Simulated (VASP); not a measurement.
# TiB2 in VASP: notebook, part 2 of 3

VASP 6.6.1.

### Step 4. Electric field gradients, PBEsol (8.21 Å³/atom)

Input file INCAR:

```
PREC = Accurate
ENCUT = 420
EDIFF = 1E-8
ISMEAR = -1
SIGMA = 0.03
LREAL = False
LASPH = True
NELM = 120
ALGO = Normal
ISIF = 2
LWAVE = False
LCHARG = False
GGA = PS
LEFG = True
NBANDS = 16
GGA_COMPAT = False
```

Input file KPOINTS:

```
regular mesh
0
Gamma
  14 14 11
```

Input file POSCAR:

```
TiB2
1.0
    2.9882580721      0.0000000000      0.0000000000
   -1.4941290361      2.5879074035      0.0000000000
    0.0000000000      0.0000000000      3.1847676243
Ti B
1 2
Direct
    0.0000000000      0.0000000000      0.0000000000
    0.3333333333      0.6666666667      0.5000000000
    0.6666666667      0.3333333333      0.5000000000
```

Potentials or basis: VASP PAW PBE potentials, release 64 (Ti_sv, B).

The run is started by

```bash
$ cat potpaw_PBE.64/Ti_sv/POTCAR potpaw_PBE.64/B/POTCAR > POTCAR
$ mpirun -np 1 vasp_std > vasp.out
```

OUTCAR:

```text
PREC = Accurate
   ENCUT = 420
   EDIFF = 1E-8
   ISMEAR = -1
   LREAL = False
   LASPH = True
   NELM = 120
   ISIF = 2
   GGA = PS

 ion  position               nearest neighbor table
   1  0.000  0.000  0.000-   2 2.35   3 2.35   2 2.35   3 2.35   3 2.35   3 2.35   2 2.35   2 2.35
                             3 2.35   3 2.35   2 2.35   2 2.35
   2  0.333  0.667  0.500-   3 1.73   3 1.73   3 1.73   1 2.35   1 2.35   1 2.35   1 2.35   1 2.35
                             1 2.35
   3  0.667  0.333  0.500-   2 1.73   2 1.73   2 1.73   1 2.35   1 2.35   1 2.35   1 2.35   1 2.35
                             1 2.35

  LATTYP: Found a hexagonal cell.
 ALAT       =     2.9882580721
 C/A-ratio  =     1.0657605694
[... 683 lines left out ...]
 ion       V_xx      V_yy      V_zz      V_xy      V_xz      V_yz
---------------------------------------------------------------------
   1      -9.523    -9.523    19.046     0.000    -0.000     0.000
   2      -2.329    -2.329     4.659    -0.000     0.000    -0.000
   3      -2.329    -2.329     4.659    -0.000    -0.000     0.000
---------------------------------------------------------------------

 Electric field gradients after diagonalization (V/A^2)
 (convention: |V_zz| > |V_xx| > |V_yy|)
----------------------------------------------------------------------
 ion       V_xx      V_yy      V_zz     asymmetry (V_yy - V_xx)/ V_zz
----------------------------------------------------------------------
   1      -9.523    -9.522    19.046       0.000
   2      -2.329    -2.329     4.659       0.000
   3      -2.329    -2.329     4.659       0.000
----------------------------------------------------------------------

           NMR quadrupolar parameters

 Cq : quadrupolar parameter    Cq=e*Q*V_zz/h
 eta: asymmetry parameters     (V_yy - V_xx)/ V_zz
 Q  : nuclear electric quadrupole moment in mb (millibarn)
----------------------------------------------------------------------
 ion       Cq(MHz)       eta       Q (mb)
----------------------------------------------------------------------
   1       0.046       0.000       1.000
   2       0.011       0.000       1.000
   3       0.011       0.000       1.000
----------------------------------------------------------------------
```

OSZICAR:

```text
N       E                     dE             d eps       ncg     rms          rms(c)
DAV:   1     0.106372195707E+03    0.10637E+03   -0.79028E+03  4640   0.111E+03
DAV:   2    -0.250663442713E+02   -0.13144E+03   -0.12684E+03  5016   0.313E+02
DAV:   3    -0.307859865970E+02   -0.57196E+01   -0.56710E+01  6440   0.659E+01
DAV:   4    -0.309142036258E+02   -0.12822E+00   -0.12817E+00  5704   0.895E+00
DAV:   5    -0.309180789806E+02   -0.38754E-02   -0.38752E-02  6496   0.123E+00    0.180E+01
DAV:   6    -0.257709182152E+02    0.51472E+01   -0.19464E+01  6512   0.494E+01    0.402E+00
DAV:   7    -0.257745855059E+02   -0.36673E-02   -0.94009E-01  4888   0.108E+01    0.366E+00
DAV:   8    -0.257772941434E+02   -0.27086E-02   -0.74060E-02  7520   0.222E+00    0.651E-01
DAV:   9    -0.257760630048E+02    0.12311E-02   -0.23823E-02  5624   0.199E+00    0.206E-01
DAV:  10    -0.257758580601E+02    0.20494E-03   -0.27065E-03  6016   0.649E-01    0.989E-02
DAV:  11    -0.257757887147E+02    0.69345E-04   -0.18988E-04  5944   0.139E-01    0.580E-02
DAV:  12    -0.257757765659E+02    0.12149E-04   -0.57013E-05  5928   0.901E-02    0.988E-03
DAV:  13    -0.257757757092E+02    0.85674E-06   -0.38287E-06  5656   0.194E-02    0.304E-03
DAV:  14    -0.257757756653E+02    0.43851E-07   -0.44060E-07  6768   0.733E-03    0.693E-04
DAV:  15    -0.257757754174E+02    0.24789E-06   -0.19170E-08  4264   0.152E-03    0.383E-04
DAV:  16    -0.257757754184E+02   -0.92768E-09   -0.32002E-09  2592   0.703E-04
   1 F= -.25775775E+02 E0= -.25775250E+02  d E =-.105134E-02
```

Wall time 57 s (1 thread of Intel Xeon 8481C, shared host); peak memory 0.16 GiB.

What came out:

* Free energy: -25.7758 eV
* Pressure: 5.9 GPa
* Band gap on the k mesh: zero (bands 9 and 10 overlap by 0.67 eV)
* Largest electric field gradient by atom: Ti +19.0; B +4.7 V/Å²

Electric field gradients, principal values (V/Å²):
```tsv
atom	least	middle	greatest (by size)
1 Ti	-9.522	-9.523	19.046
2 B	-2.329	-2.329	4.659
3 B	-2.329	-2.329	4.659
```

Caveat: the stress differs along the axes, from 2 to 8 GPa; without QUAD_EFG the Cq values of the log hold for a quadrupole moment of 1 mb, not for the nuclei; the PAW data sets were made with another functional, which shifts forces and pressure a little.

### Step 5. Electric field gradients, PBEsol (equal xy, yz and zx shear strains of +2 %)

Input file INCAR:

```
SYSTEM = TiB2
PREC = Accurate ; ENCUT = 520
EDIFF = 1E-8 ; ISMEAR = -1
SIGMA = 0.03 ; LREAL = .FALSE.
LASPH = .TRUE. ; NELM = 80
ALGO = Normal ; ISIF = 2
LWAVE = .FALSE. ; LCHARG = .FALSE.
GGA = PS ; LEFG = .TRUE.
NBANDS = 16
```

Input file KPOINTS:

```
Automatic mesh
0
G
  14 14 11
  0 0 0
```

Input file POSCAR:

```
TiB2
1.0
    3.0291982016      0.0302919820      0.0302919820
   -1.4883654748      2.6082166047      0.0110876350
    0.0322840000      0.0322840000      3.2284000000
Ti B
1 2
Direct
    0.0000000000      0.0000000000      0.0000000000
    0.3333333333      0.6666666667      0.5000000000
    0.6666666667      0.3333333333      0.5000000000
```

Potentials or basis: VASP PAW PBE potentials, release 64 (Ti_sv, B).

The run is started by

```bash
$ cat potpaw_PBE.64/Ti_sv/POTCAR potpaw_PBE.64/B/POTCAR > POTCAR
$ mpirun -np 1 vasp_std > vasp.out
```

OUTCAR:

```text
SYSTEM = TiB2
   PREC = Accurate
   ENCUT = 520
   EDIFF = 1E-8
   ISMEAR = -1
   LREAL = .FALSE.
   LASPH = .TRUE.
   NELM = 80
   ISIF = 2
   GGA = PS

 ion  position               nearest neighbor table
   1  0.000  0.000  0.000-   2 2.36   3 2.36   3 2.36   2 2.36   3 2.36   2 2.36   2 2.38   3 2.38
                             3 2.40   2 2.40   3 2.42   2 2.42
   2  0.333  0.667  0.500-   3 1.73   3 1.75   3 1.76   1 2.36   1 2.36   1 2.36   1 2.38   1 2.40
                             1 2.42
   3  0.667  0.333  0.500-   2 1.73   2 1.75   2 1.76   1 2.36   1 2.36   1 2.36   1 2.38   1 2.40
                             1 2.42

  LATTYP: Found a triclinic cell.
 ALAT       =     5.2472498377
 B/A-ratio  =     0.5723042227
 C/A-ratio  =     0.6153171516
 COS(alpha) =     0.0074204947
 COS(beta)  =     0.0200959808
 COS(gamma) =     0.8635246262

  Lattice vectors:

 A1 = (   0.0524672520,   5.2467251914,   0.0524672520)
 A2 = (  -1.4883654748,   2.6082166047,   0.0110876350)
 A3 = (   0.0322840000,   0.0322840000,   3.2284000000)

[... 658 lines left out ...]

 POSITION                                       TOTAL-FORCE (eV/Angst)
 -----------------------------------------------------------------------------------
      0.00000      0.00000      0.00000         0.000000      0.000000      0.000000
      0.03363      1.76505      1.63169        -0.069438      0.006989     -0.003288
      1.53949      0.90574      1.63809         0.069438     -0.006989      0.003288
 -----------------------------------------------------------------------------------
    total drift:                               -0.000000      0.000000      0.000000

  FREE ENERGIE OF THE ION-ELECTRON SYSTEM (eV)
  ---------------------------------------------------
  free  energy   TOTEN  =       -25.7588106033 eV

  energy  without entropy=      -25.7577139145  energy(sigma->0) =      -25.75826226

 Electric field gradients (V/A^2)
---------------------------------------------------------------------
 ion       V_xx      V_yy      V_zz      V_xy      V_xz      V_yz
---------------------------------------------------------------------
   1      -9.217    -9.260    18.476     5.373    10.066    10.075
   2      -2.325    -2.301     4.626     0.925     0.718     0.719
   3      -2.325    -2.301     4.626     0.925     0.718     0.719
---------------------------------------------------------------------

 Electric field gradients after diagonalization (V/A^2)
 (convention: |V_zz| > |V_xx| > |V_yy|)
----------------------------------------------------------------------
 ion       V_xx      V_yy      V_zz     asymmetry (V_yy - V_xx)/ V_zz
----------------------------------------------------------------------
   1     -14.611   -10.795    25.406       0.150
   2      -3.238    -1.555     4.793       0.351
   3      -3.238    -1.555     4.793       0.351
----------------------------------------------------------------------

           NMR quadrupolar parameters

 Cq : quadrupolar parameter    Cq=e*Q*V_zz/h
 eta: asymmetry parameters     (V_yy - V_xx)/ V_zz
 Q  : nuclear electric quadrupole moment in mb (millibarn)
----------------------------------------------------------------------
 ion       Cq(MHz)       eta       Q (mb)
----------------------------------------------------------------------
   1       0.061       0.150       1.000
   2       0.012       0.351       1.000
   3       0.012       0.351       1.000
----------------------------------------------------------------------
```

Wall time 4.5 min (1 thread of Intel Xeon (Emerald Rapids), shared host); peak memory 0.51 GiB.

What came out:

| Item | Value |
| --- | --- |
| Free energy | -25.7588 eV |
| Pressure | -4.5 GPa |
| Largest force | 0.070 eV/Å |
| Band gap on the k mesh | zero (bands 9 and 10 overlap by 0.59 eV) |
| Largest electric field gradient by atom | Ti +25.4; B +4.8 V/Å² |

Forces on the atoms (eV/Å):
```
Ti   0.000  0.000  0.000
B   -0.069  0.007 -0.003
B    0.069 -0.007  0.003
```

Levels at points of the mesh, in eV from the Fermi level:
```csv
k point,band 7,band 8,band 9,band 10,band 11,band 12
"(0.00, 0.00, 0.00)",-2.53,-2.32,-2.16,1.83,1.88,3.63
"(0.50, 0.00, 0.00)",-3.29,-3.12,-2.25,1.37,2.71,3.24
"(0.00, 0.50, 0.00)",-3.27,-3.25,-2.31,1.30,2.72,3.24
"(0.50, 0.50, 0.00)",-3.41,-3.22,-2.36,1.24,2.76,3.22
```

Electric field gradients, principal values (V/Å²):
```
atom    least   middle  greatest (by size)
1 Ti  -10.795  -14.611              25.406
 2 B   -1.555   -3.238               4.793
 3 B   -1.555   -3.238               4.793
```

Caveat: the cell differs from its parent crystal (equal xy, yz and zx shear strains of +2 %); the cell stands under tension; without QUAD_EFG the Cq values of the log hold for a quadrupole moment of 1 mb, not for the nuclei; the PAW data sets were made with another functional, which shifts forces and pressure a little.

### Step 6. Electric field gradients, PBEsol (9.06 Å³/atom)

This run uses another cell than the first one, of 9.06 Å³/atom.

Input file INCAR:

```
PREC = Accurate
ENCUT = 420
EDIFF = 1E-8
ISMEAR = -1
SIGMA = 0.03
LREAL = False
LASPH = True
NELM = 120
ALGO = Normal
ISIF = 2
LWAVE = False
LCHARG = False
GGA = PS
LEFG = True
NBANDS = 16
GGA_COMPAT = False
```

Input file KPOINTS:

```
regular mesh
0
Gamma
  14 14 11
```

Input file POSCAR:

```
TiB2
1.0
    3.0886093280      0.0000000000      0.0000000000
   -1.5443046640      2.6748141404      0.0000000000
    0.0000000000      0.0000000000      3.2917180359
Ti B
1 2
Direct
    0.0000000000      0.0000000000      0.0000000000
    0.3333333333      0.6666666667      0.5000000000
    0.6666666667      0.3333333333      0.5000000000
```

Potentials or basis: VASP PAW PBE potentials, release 64 (Ti_sv, B).

The run is started by

```bash
$ cat potpaw_PBE.64/Ti_sv/POTCAR potpaw_PBE.64/B/POTCAR > POTCAR
$ mpirun -np 1 vasp_std > vasp.out
```

OUTCAR:

```text
PREC = Accurate
   ENCUT = 420
   EDIFF = 1E-8
   ISMEAR = -1
   LREAL = False
   LASPH = True
   NELM = 120
   ISIF = 2
   GGA = PS

 ion  position               nearest neighbor table
   1  0.000  0.000  0.000-   2 2.43   3 2.43   2 2.43   3 2.43   2 2.43   2 2.43   3 2.43   3 2.43
                             3 2.43   3 2.43   2 2.43   2 2.43
   2  0.333  0.667  0.500-   3 1.78   3 1.78   3 1.78   1 2.43   1 2.43   1 2.43   1 2.43   1 2.43
                             1 2.43
   3  0.667  0.333  0.500-   2 1.78   2 1.78   2 1.78   1 2.43   1 2.43   1 2.43   1 2.43   1 2.43
                             1 2.43

  LATTYP: Found a hexagonal cell.
 ALAT       =     3.0886093280
 C/A-ratio  =     1.0657605693

  Lattice vectors:

 A1 = (   3.0886093280,   0.0000000000,   0.0000000000)
 A2 = (  -1.5443046640,   2.6748141404,   0.0000000000)
 A3 = (   0.0000000000,   0.0000000000,   3.2917180359)

Analysis of symmetry for initial positions (statically):
=====================================================================
 Subroutine PRICEL returns:
[... 656 lines left out ...]

 POSITION                                       TOTAL-FORCE (eV/Angst)
 -----------------------------------------------------------------------------------
      0.00000      0.00000      0.00000        -0.000000      0.000000      0.000000
     -0.00000      1.78321      1.64586        -0.000000     -0.000000     -0.000000
      1.54430      0.89160      1.64586         0.000000      0.000000      0.000000
 -----------------------------------------------------------------------------------
    total drift:                               -0.000000      0.000000      0.000000

  FREE ENERGIE OF THE ION-ELECTRON SYSTEM (eV)
  ---------------------------------------------------
  free  energy   TOTEN  =       -25.6709915864 eV

  energy  without entropy=      -25.6698241735  energy(sigma->0) =      -25.67040788

 Electric field gradients (V/A^2)
---------------------------------------------------------------------
 ion       V_xx      V_yy      V_zz      V_xy      V_xz      V_yz
---------------------------------------------------------------------
   1      -8.945    -8.946    17.890    -0.001     0.000    -0.000
   2      -2.311    -2.311     4.623    -0.000     0.000    -0.000
   3      -2.311    -2.311     4.623    -0.000     0.000     0.000
---------------------------------------------------------------------

 Electric field gradients after diagonalization (V/A^2)
 (convention: |V_zz| > |V_xx| > |V_yy|)
----------------------------------------------------------------------
 ion       V_xx      V_yy      V_zz     asymmetry (V_yy - V_xx)/ V_zz
----------------------------------------------------------------------
   1      -8.946    -8.944    17.890       0.000
   2      -2.311    -2.311     4.623       0.000
   3      -2.311    -2.311     4.623       0.000
----------------------------------------------------------------------

           NMR quadrupolar parameters

 Cq : quadrupolar parameter    Cq=e*Q*V_zz/h
 eta: asymmetry parameters     (V_yy - V_xx)/ V_zz
 Q  : nuclear electric quadrupole moment in mb (millibarn)
----------------------------------------------------------------------
 ion       Cq(MHz)       eta       Q (mb)
----------------------------------------------------------------------
   1       0.043       0.000       1.000
   2       0.011       0.000       1.000
   3       0.011       0.000       1.000
----------------------------------------------------------------------
```

OSZICAR:

```text
N       E                     dE             d eps       ncg     rms          rms(c)
DAV:   1     0.105707763189E+03    0.10571E+03   -0.79518E+03  4616   0.109E+03
DAV:   2    -0.244988740450E+02   -0.13021E+03   -0.12566E+03  5016   0.308E+02
DAV:   3    -0.305125973648E+02   -0.60137E+01   -0.59502E+01  6704   0.665E+01
DAV:   4    -0.306501616807E+02   -0.13756E+00   -0.13752E+00  5480   0.905E+00
DAV:   5    -0.306542961189E+02   -0.41344E-02   -0.41343E-02  6664   0.131E+00    0.158E+01
DAV:   6    -0.257167950095E+02    0.49375E+01   -0.21114E+01  6616   0.473E+01    0.362E+00
DAV:   7    -0.256799211884E+02    0.36874E-01   -0.11360E+00  5072   0.121E+01    0.307E+00
DAV:   8    -0.256783180250E+02    0.16032E-02   -0.11414E-01  7600   0.295E+00    0.751E-01
DAV:   9    -0.256717735496E+02    0.65445E-02   -0.56257E-02  5976   0.284E+00    0.269E-01
DAV:  10    -0.256709662201E+02    0.80733E-03   -0.39896E-03  5648   0.716E-01    0.531E-02
DAV:  11    -0.256710208206E+02   -0.54600E-04   -0.40433E-04  6960   0.200E-01    0.478E-02
DAV:  12    -0.256709919411E+02    0.28879E-04   -0.12406E-04  5744   0.134E-01    0.943E-03
DAV:  13    -0.256709916612E+02    0.27986E-06   -0.46656E-06  6104   0.175E-02    0.162E-03
DAV:  14    -0.256709915611E+02    0.10010E-06   -0.21356E-07  5728   0.374E-03    0.706E-04
DAV:  15    -0.256709915919E+02   -0.30790E-07   -0.18168E-08  5304   0.961E-04    0.372E-04
DAV:  16    -0.256709915864E+02    0.55322E-08   -0.46833E-09  3504   0.558E-04
   1 F= -.25670992E+02 E0= -.25670408E+02  d E =-.116741E-02
```

Wall time 69 s (1 thread of Intel Xeon 8481C, shared host); peak memory 0.17 GiB.

Results:

```yaml
Free_energy: -25.6710 eV
Pressure: -17.9 GPa
Band_gap_on_the_k_mesh: zero (bands 9 and 10 overlap by 0.59 eV)
Largest_electric_field_gradient_by_atom: Ti +17.9; B +4.6 V/Å²
```

Electric field gradients, principal values (V/Å²):
| atom | least | middle | greatest (by size) |
| --- | --- | --- | --- |
| 1 Ti | -8.944 | -8.946 | 17.890 |
| 2 B | -2.311 | -2.311 | 4.623 |
| 3 B | -2.311 | -2.311 | 4.623 |

Caveat: the cell stands under tension; without QUAD_EFG the Cq values of the log hold for a quadrupole moment of 1 mb, not for the nuclei; the PAW data sets were made with another functional, which shifts forces and pressure a little.

[end of part 2 of 3]
